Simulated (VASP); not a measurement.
# Ga2SbAs (Ima2) in VASP: relaxation of cell and atoms with PBEsol

Aim: the relaxation of cell and atoms of Ga2SbAs with PBEsol.

Everything below comes from runs of VASP 6.6.1. Logs are shortened: lines on timing, memory, paths and dates and some standing lists are left out, and cuts for length are marked.

### 1 The cell of the first run

Symmetry: Ima2, No. 46, orthorhombic system. The conventional cell has a = 8.324 Å, b = 8.324 Å, c = 11.772 Å, α = 90.00°, β = 90.00°, γ = 90.00°. Within 3.4 Å of Ga (site symmetry 1) lie 2 As at 2.55 Å and 2 Sb at 2.55 Å. Within 3.4 Å of Ga (site symmetry m) lie 3 As at 2.55 Å and 1 Sb at 2.55 Å. Within 3.4 Å of Ga (site symmetry m) lie 3 Sb at 2.55 Å and 1 As at 2.55 Å. Sb (site symmetry 2) has 4 Ga at 2.55 Å within 3.4 Å. Sb (site symmetry m) has 4 Ga at 2.55 Å within 3.4 Å. Within 3.4 Å of As (site symmetry m) lie 4 Ga at 2.55 Å. Within 3.4 Å of As (site symmetry 2) lie 4 Ga at 2.55 Å.

### 2 Relaxation of cell and atoms, PBEsol

INCAR

```
SYSTEM = Ga2SbAs
  PREC = Accurate
  ENCUT = 600
  EDIFF = 1E-6
  ISMEAR = 0
  SIGMA = 0.03
  LREAL = .False.
  LASPH = .True.
  NELM = 80
  ALGO = Normal
  ISIF = 3
  LWAVE = .False.
  LCHARG = .False.
  GGA = PS
  IBRION = 2
  NSW = 90
  EDIFFG = -0.01
  LUSENCCL = .False.
```

KPOINTS

```
Automatic mesh
0
Gamma
  6 6 6
  0 0 0
```

POSCAR

```
Ga2SbAs
1.0
   -5.8858500000      5.8858500000      0.0000000000
   -5.8858500000      0.0000000000      5.8858500000
    0.0000000000      5.8858500000      5.8858500000
Ga Sb As
8 4 4
Direct
    0.0000000000      0.0000000000      0.0000000000
    0.5000000000      0.0000000000      0.0000000000
    0.0000000000      0.5000000000      0.0000000000
    0.0000000000      0.0000000000      0.5000000000
    0.5000000000      0.5000000000      0.0000000000
    0.5000000000      0.0000000000      0.5000000000
    0.0000000000      0.5000000000      0.5000000000
    0.5000000000      0.5000000000      0.5000000000
    0.8750000000      0.8750000000      0.3750000000
    0.3750000000      0.8750000000      0.3750000000
    0.8750000000      0.3750000000      0.3750000000
    0.3750000000      0.8750000000      0.8750000000
    0.8750000000      0.8750000000      0.8750000000
    0.3750000000      0.3750000000      0.3750000000
    0.8750000000      0.3750000000      0.8750000000
    0.3750000000      0.3750000000      0.8750000000
```

Potentials or basis: VASP PAW PBE potentials, release 64 (Ga_d, Sb, As).

On the command line:

```bash
> cat potpaw_PBE.64/Ga_d/POTCAR potpaw_PBE.64/Sb/POTCAR potpaw_PBE.64/As/POTCAR > POTCAR
> mpirun -np 1 vasp_std > vasp.out
```

OUTCAR:

```text
SYSTEM = Ga2SbAs
   PREC = Accurate
   ENCUT = 600
   EDIFF = 1E-6
   ISMEAR = 0
   LREAL = .False.
   LASPH = .True.
   NELM = 80
   ISIF = 3
   GGA = PS
   IBRION = 2
   NSW = 90
   EDIFFG = -0.01

 ion  position               nearest neighbor table
   1  0.000  0.000  0.000-  13 2.55  12 2.55   9 2.55  15 2.55
   2  0.500  0.000  0.000-  12 2.55  10 2.55  13 2.55  16 2.55
   3  0.000  0.500  0.000-  15 2.55  13 2.55  11 2.55  16 2.55
   4  0.000  0.000  0.500-   9 2.55  10 2.55  11 2.55  13 2.55
   5  0.500  0.500  0.000-  16 2.55  14 2.55  15 2.55  12 2.55
   6  0.500  0.000  0.500-  10 2.55   9 2.55  12 2.55  14 2.55
[... 8 lines left out ...]
  15  0.875  0.375  0.875-   3 2.55   1 2.55   5 2.55   7 2.55
  16  0.375  0.375  0.875-   5 2.55   3 2.55   2 2.55   8 2.55

  LATTYP: Found a face centered cubic cell.
 ALAT       =    11.7717000000

  Lattice vectors:

 A1 = (  -5.8858500000,   5.8858500000,   0.0000000000)
 A2 = (  -5.8858500000,   0.0000000000,   5.8858500000)
 A3 = (   0.0000000000,   5.8858500000,   5.8858500000)

Analysis of symmetry for initial positions (statically):
=====================================================================
 Subroutine PRICEL returns:
 Original cell was already a primitive cell.

 Routine SETGRP: Setting up the symmetry group for a
 face centered cubic supercell.

 Subroutine GETGRP returns: Found  4 space group operations
 (whereof  1 operations were pure point group operations)
 out of a pool of 48 trial point group operations.

The static configuration has the point symmetry C_1 .
 The point group associated with its full space group is C_2v.

Analysis of symmetry for dynamics (positions and initial velocities):
=====================================================================
 Subroutine PRICEL returns:
 Original cell was already a primitive cell.

 Routine SETGRP: Setting up the symmetry group for a
 face centered cubic supercell.

 Subroutine GETGRP returns: Found  4 space group operations
 (whereof  1 operations were pure point group operations)
 out of a pool of 48 trial point group operations.

The dynamic configuration has the point symmetry C_1 .
 The point group associated with its full space group is C_2v.

 Subroutine INISYM returns: Found  4 space group operations
 (whereof  1 operations are pure point group operations),
 and found     1 'primitive' translations

----------------------------------------------------------------------------------------

                                     Primitive cell

  volume of cell :     407.8097

  direct lattice vectors                    reciprocal lattice vectors
    -5.885850000  5.885850000  0.000000000    -0.084949498  0.084949498 -0.084949498
    -5.885850000  0.000000000  5.885850000    -0.084949498 -0.084949498  0.084949498
     0.000000000  5.885850000  5.885850000     0.084949498  0.084949498  0.084949498

  length of vectors
     8.323848896  8.323848896  8.323848896     0.147136846  0.147136846  0.147136846

  position of ions in fractional coordinates (direct lattice)
     0.000000000  0.000000000  0.000000000
     0.500000000  0.000000000  0.000000000
     0.000000000  0.500000000  0.000000000
     0.000000000  0.000000000  0.500000000
     0.500000000  0.500000000  0.000000000
     0.500000000  0.000000000  0.500000000
[... 8 lines left out ...]
     0.875000000  0.375000000  0.875000000
     0.375000000  0.375000000  0.875000000

  ion indices of the primitive-cell ions
   primitive index   ion index
                 1           1
                 2           2
                 3           3
                 4           4
                 5           5
                 6           6
[... 8 lines left out ...]
                15          15
                16          16

----------------------------------------------------------------------------------------

 KPOINTS: Automatic mesh

Automatic generation of k-mesh.
 Grid dimensions read from file:
 generate k-points for:    6    6    6

 Generating k-lattice:

  Cartesian coordinates                     Fractional coordinates (reciprocal lattice)
    -0.014158250  0.014158250 -0.014158250     0.166666667  0.000000000  0.000000000
    -0.014158250 -0.014158250  0.014158250     0.000000000  0.166666667  0.000000000
     0.014158250  0.014158250  0.014158250     0.000000000  0.000000000  0.166666667

  Length of vectors
     0.024522808  0.024522808  0.024522808

  Shift w.r.t. Gamma in fractional coordinates (k-lattice)
     0.000000000  0.000000000  0.000000000

 Subroutine IBZKPT returns following result:
 ===========================================

 Found     46 irreducible k-points:

 Following reciprocal coordinates:
            Coordinates               Weight
  0.000000  0.000000  0.000000      1.000000
  0.166667  0.000000  0.000000      4.000000
  0.000000  0.166667  0.000000      4.000000
  0.333333  0.000000  0.000000      4.000000
  0.000000  0.333333  0.000000      4.000000
  0.500000  0.000000  0.000000      2.000000
[... 16 lines left out ...]
  0.000000 -0.166667  0.166667      2.000000
 -0.333333 -0.166667 -0.166667      2.000000
 [... further k-points ...]
   k-points           NKPTS =     46   k-points in BZ     NKDIM =     46   number of bands    NBANDS=     86
   number of dos      NEDOS =    301   number of ions     NIONS =     16
   total plane-waves  NPLWV = 343000
   dimension x,y,z NGX =    70 NGY =   70 NGZ =   70
   dimension x,y,z NGXF=   140 NGYF=  140 NGZF=  140
   ions per type =               8   4   4
   NGX,Y,Z   is equivalent  to a cutoff of  13.98, 13.98, 13.98 a.u.
   NGXF,Y,Z  is equivalent  to a cutoff of  27.96, 27.96, 27.96 a.u.
 SYSTEM =  Ga2SbAs
   PREC   = accura    normal or accurate (medium, high low for compatibility)
   ISTART =      0    job   : 0-new  1-cont  2-samecut
   ICHARG =      2    charge: 1-file 2-atom 10-const
   ISPIN  =      1    spin polarized calculation?
   LNONCOLLINEAR =      F non collinear calculations
   LSORBIT =      F    spin-orbit coupling
   LASPH  =      T    aspherical Exc in radial PAW
   ENCUT  =  600.0 eV  44.10 Ry    6.64 a.u.  16.62 16.62 16.62*2*pi/ulx,y,z
   NELM   =     80;   NELMIN=  2; NELMDL= -5     # of ELM steps
   EDIFF  = 0.1E-05   stopping-criterion for ELM
   LREAL  =      F    real-space projection
   EDIFFG = -.1E-01   stopping-criterion for IOM
   NSW    =     90    number of steps for IOM
   IBRION =      2    ionic relax: 0-MD 1-quasi-New 2-CG
   NFREE  =      1    steps in history (QN), initial steepest desc. (CG)
   ISIF   =      3    stress and relaxation
   ISYM   =      2    0-nonsym 1-usesym 2-fastsym
   POTIM  = 0.5000    time-step for ionic-motion
   TEBEG  =    0.0;   TEEND  =   0.0 temperature during run
   PSTRESS=    0.0 pullay stress
   NELECT =     144.0000    total number of electrons
   NUPDOWN=      -1.0000    fix difference up-down
   EMIN   =  10.00;   EMAX   =-10.00  energy-range for DOS
   EFERMI =   0.00;   METHOD = LEGACY
   ISMEAR =     0;   SIGMA  =   0.03  broadening in eV -4-tet -1-fermi 0-gaus
   EFERMI_NEDOS =   21; number of points for ismear=-14 and -15
   IALGO  =     38    algorithm
   IMIX   =      4    mixing-type and parameters
     AMIX     =   0.40;   BMIX     =  1.00
     AMIX_MAG =   1.60;   BMIX_MAG =  1.00
  volume/ion in A,a.u.               =      25.49       172.00
  Fermi-wavevector in a.u.,A,eV,Ry     =   1.157115  2.186630 18.217042  1.338915
  Thomas-Fermi vector in A             =   2.293729
   LORBIT       =      0    0 simple, 1 ext, 2 COOP (PROOUT), +10 PAW based schemes
   GGA     = PS    functional components
   LHFCALC =     F    Hartree Fock is set to
   AEXX    =    0.0000 exact exchange contribution
   IVDW    =     0    specifies the selected vdW correction
   LEPSILON=     F    determine dielectric tensor
   LRPA    =     F    only Hartree local field effects (RPA)
 conjugate gradient relaxation of ions
 non-spin polarized calculation
 Gauss-broadening in eV      SIGMA  =   0.03
  energy-cutoff  :      600.00
  volume of cell :      407.81
 maximum number of plane-waves:     13662
 NGX is ok and might be reduce to    70
   NGX = 33   NGY = 33   NGZ = 33

--------------------------------------- Ionic step        1  -------------------------------------------

 number of electron     144.0000036 magnetization

 Free energy of the ion-electron system (eV)
  ---------------------------------------------------
  ext. energy  EPLUGINS =         0.00000000
  ---------------------------------------------------
  free energy    TOTEN  =       -67.98615450 eV

  energy without entropy =      -67.98597667  energy(sigma->0) =      -67.98606559

------------------------ aborting loop because EDIFF is reached ----------------------------------------

  FORCE on cell =-STRESS in cart. coord.  units (eV):
  Direction    XX          YY          ZZ          XY          YZ          ZX
  --------------------------------------------------------------------------------------
  -------------------------------------------------------------------------------------
  Total        1.9612355      1.9612355      2.1398373     -0.0819784      0.0000000      0.0000000
  in kB        7.7051796      7.7051796      8.4068592     -0.3220717      0.0000000      0.0000000
  external PRESSURE =       7.9390728 kB  Pullay stress =       0.0000000 kB
[... 131 lines left out ...]
  FREE ENERGIE OF THE ION-ELECTRON SYSTEM (eV)
  ---------------------------------------------------
  free  energy   TOTEN  =       -68.4042509943 eV

  energy  without entropy=      -68.4040891172  energy(sigma->0) =      -68.40417006

[... ionic steps 4 to 10 ...]

--------------------------------------- Ionic step       11  -------------------------------------------

 number of electron     143.9999990 magnetization

------------------------ aborting loop because EDIFF is reached ----------------------------------------
[... 95 lines left out ...]
--------------------------------------- Ionic step       13  -------------------------------------------

 number of electron     143.9999990 magnetization

 Free energy of the ion-electron system (eV)
  ---------------------------------------------------
  ext. energy  EPLUGINS =         0.00000000
  ---------------------------------------------------
  free energy    TOTEN  =       -68.45544219 eV

  energy without entropy =      -68.45529342  energy(sigma->0) =      -68.45536780

 E-fermi :   4.4419     XC(G=0):  -9.4985

 val. band max:        4.4297311846   @ k =   0.0000   0.0000   0.0000
 cond. band min:       4.4580759633   @ k =   0.0000   0.0000   0.0000
 fundamental gap:      0.0283447787
 Fermi energy:         4.4418733830

 k-point     1 :       0.0000    0.0000    0.0000
  band No.  band energies     occupation
      1     -10.7654      2.00000
      2     -10.7577      2.00000
      3     -10.7370      2.00000
      4     -10.7336      2.00000
      5     -10.7125      2.00000
      6     -10.7056      2.00000
[... 2077 lines left out ...]
     83       7.1146      0.00000
     84       7.6488      0.00000

 [... further k-points ...]

 [bands above 84 left out]

------------------------ aborting loop because EDIFF is reached ----------------------------------------

  FORCE on cell =-STRESS in cart. coord.  units (eV):
  Direction    XX          YY          ZZ          XY          YZ          ZX
  --------------------------------------------------------------------------------------
  -------------------------------------------------------------------------------------
  Total        0.0527959      0.0527959      0.0535566     -0.0172464     -0.0000000      0.0000000
  in kB        0.2064454      0.2064454      0.2094198     -0.0674376     -0.0000000      0.0000000
  external PRESSURE =       0.2074369 kB  Pullay stress =       0.0000000 kB
[... 31 lines left out ...]
  FREE ENERGIE OF THE ION-ELECTRON SYSTEM (eV)
  ---------------------------------------------------
  free  energy   TOTEN  =       -68.4554421865 eV

  energy  without entropy=      -68.4552934157  energy(sigma->0) =      -68.45536780

 reached required accuracy - stopping structural energy minimisation
```

Wall time 1.8 h (1 × NVIDIA H100 80GB with 1 thread of AMD EPYC 7R13 (Zen 3), shared host); peak memory 2.6 GiB.

Results:

```
Free energy                           : -68.4554 eV
Relaxed volume                        : 25.61 Å³/atom
Relaxed cell                          : a = 8.335 Å, b = 8.337 Å, c = 8.337 Å, α = 60.03°, β = 60.01°, γ = 60.01°
Space group after relaxing (to 0.1 Å) : Ima2 (No. 46)
Energy gained by relaxing             : 29.3 meV/atom
Ionic steps                           : 13
Pressure after relaxing               : 0.0 GPa
Largest force after relaxing          : 0.008 eV/Å
Band gap on the k mesh                : 0.03 eV
```

Forces in eV/Å, atoms in the order of the input:
```
Ga   0.002  0.004 -0.001
Ga   0.004  0.002 -0.001
Ga   0.005  0.005  0.003
Ga   0.005  0.005 -0.002
Ga  -0.005 -0.005  0.003
Ga  -0.005 -0.005 -0.002
Ga  -0.002 -0.004 -0.001
Ga  -0.004 -0.002 -0.001
Sb   0.000  0.000  0.000
Sb   0.000  0.000  0.000
Sb   0.004  0.004  0.000
Sb  -0.004 -0.004  0.000
As   0.004  0.004  0.001
As  -0.004 -0.004  0.001
As   0.000  0.000 -0.001
As   0.000  0.000 -0.001
```

Step by step:
| step | energy change (eV) | largest force (eV/Å) | pressure (GPa) | volume (Å³) |
| --- | --- | --- | --- | --- |
| 1 | 0.0000 | 1.2395 | 0.79 | 407.81 |
| 2 | -0.3695 | 0.5141 | -0.61 | 415.31 |
| 3 | -0.4181 | 0.2259 | -1.20 | 419.19 |
| 4 | -0.4641 | 0.0888 | 0.33 | 407.62 |
| 5 | -0.4664 | 0.0955 | 0.08 | 409.62 |
| 6 | -0.4664 | 0.0962 | -0.02 | 409.84 |
| 7 | -0.4685 | 0.0368 | 0.00 | 409.85 |
| 8 | -0.4690 | 0.0265 | -0.01 | 409.86 |
| 9 | -0.4692 | 0.0109 | 0.02 | 409.76 |
| 10 | -0.4692 | 0.0110 | 0.00 | 409.76 |
| 11 | -0.4692 | 0.0118 | 0.00 | 409.78 |
| 12 | -0.4692 | 0.0124 | 0.00 | 409.78 |
| 13 | -0.4693 | 0.0075 | 0.02 | 409.74 |

Final structure:
```yaml
crystal:
  lattice:
    - [-5.89359, 5.89359, 0.00000]
    - [-5.89552, -0.00193, 5.89428]
    - [0.00193, 5.89552, 5.89428]
  atoms:
    - { symbol: Ga, position: [0.99138, 0.00974, 0.99019] }
    - { symbol: Ga, position: [0.50869, 0.00974, 0.99019] }
    - { symbol: Ga, position: [0.00471, 0.50313, 0.98746] }
    - { symbol: Ga, position: [0.99486, 0.99569, 0.51459] }
    - { symbol: Ga, position: [0.50471, 0.48746, 0.00313] }
    - { symbol: Ga, position: [0.49486, 0.01459, 0.49569] }
    - { symbol: Ga, position: [0.00869, 0.49019, 0.50974] }
    - { symbol: Ga, position: [0.49138, 0.49019, 0.50974] }
    - { symbol: Sb, position: [0.87531, 0.87469, 0.37469] }
    - { symbol: Sb, position: [0.37531, 0.87469, 0.37469] }
    - { symbol: Sb, position: [0.87496, 0.37513, 0.37494] }
    - { symbol: Sb, position: [0.37496, 0.87494, 0.87513] }
    - { symbol: As, position: [0.87482, 0.87506, 0.87530] }
    - { symbol: As, position: [0.37482, 0.37530, 0.37506] }
    - { symbol: As, position: [0.87527, 0.37473, 0.87473] }
    - { symbol: As, position: [0.37527, 0.37473, 0.87473] }
```

Levels at points of the mesh, in eV from the valence-band top:
| k point | band 68 | band 69 | band 70 | band 71 | band 72 | band 73 | band 74 | band 75 | band 76 | band 77 |
| --- | --- | --- | --- | --- | --- | --- | --- | --- | --- | --- |
| (0.00, 0.00, 0.00) | -1.00 | -0.93 | -0.43 | -0.09 | 0.00 | 0.03 | 0.04 | 0.40 | 0.72 | 0.88 |
| (0.50, 0.00, 0.00) | -1.98 | -0.82 | -0.82 | -0.66 | -0.66 | 0.75 | 0.75 | 1.58 | 1.58 | 1.74 |
| (0.00, 0.50, 0.00) | -1.81 | -1.00 | -1.00 | -0.50 | -0.50 | 0.46 | 1.11 | 1.47 | 1.49 | 1.65 |
| (0.50, 0.50, 0.00) | -1.65 | -1.53 | -1.44 | -1.08 | -0.98 | 1.26 | 1.43 | 1.84 | 1.89 | 2.22 |
| (0.00, 0.50, 0.50) | -1.78 | -1.37 | -1.35 | -1.34 | -1.05 | 1.34 | 1.40 | 1.97 | 1.99 | 2.12 |

Caveat: the PAW data sets were made with another functional, which shifts forces and pressure a little; spin-orbit coupling is left out, which moves the levels of the heavy elements. A k mesh can miss the band edges.
